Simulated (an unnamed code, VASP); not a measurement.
## Two plane-wave programs on SnS

```
Sn S
1.0
    11.39202    0.00000    0.00000
     0.00000    3.95686    0.00000
     0.00000    0.00000    4.53281
Sn S
4 4
Direct
  0.62042 0.25000 0.36291
  0.37958 0.75000 0.63709
  0.87958 0.75000 0.86291
  0.12042 0.25000 0.13709
  0.35027 0.25000 0.02436
  0.64973 0.75000 0.97564
  0.14973 0.75000 0.52436
  0.85027 0.25000 0.47564
```

Alike in both runs: task electric field gradients; functional r2SCAN; k mesh 3 × 8 × 7; occupations fermi-dirac, width 0.01 eV; no spin polarisation.

|  | VASP | unnamed code |
| --- | --- | --- |
| version | VASP 6.6.1 | unnamed code |
| potentials or method | VASP PAW PBE potentials, release 64 (Sn_d, S) | plane-wave PAW, scalar-relativistic |
| plane-wave cutoff (eV) | 440 | 500 |
| valence electrons in the cell | 80 | 80 |

VASP gave:

```
gap on the k mesh at the Fermi level (eV)                     : 1.11
pressure (GPa)                                                : -0.9
traceless stress, the component that is largest in VASP (GPa) : 0.25
rms of the force components (eV/Å)                            : 0.112
size of Vzz on the site where it differs most (V/Å²)          : 123.1
```

Problem. Estimate the unnamed code's values.

Solution. gap on the k mesh at the Fermi level (eV): 1.11; pressure (GPa): -0.9; traceless stress, the component that is largest in VASP (GPa): 0.26; rms of the force components (eV/Å): 0.119; size of Vzz on the site where it differs most (V/Å²): 127.5.

VASP's potentials were made for PBE, not for r2SCAN. Atom by atom the forces differ by 0.008 eV/Å (rms over components).

Run times:

- unnamed code: 150 s of wall time on 1 thread of an Arm Neoverse N1, started by `dft run input.yaml --threads 1 --pin off --max-ram 3072MiB --backend cpu --events-out ev --progress --plain --runs-dir out`.

Each time is that of a single run on a shared host, so it is rough. A time includes anything else that the run computed. The unnamed code was a development build.
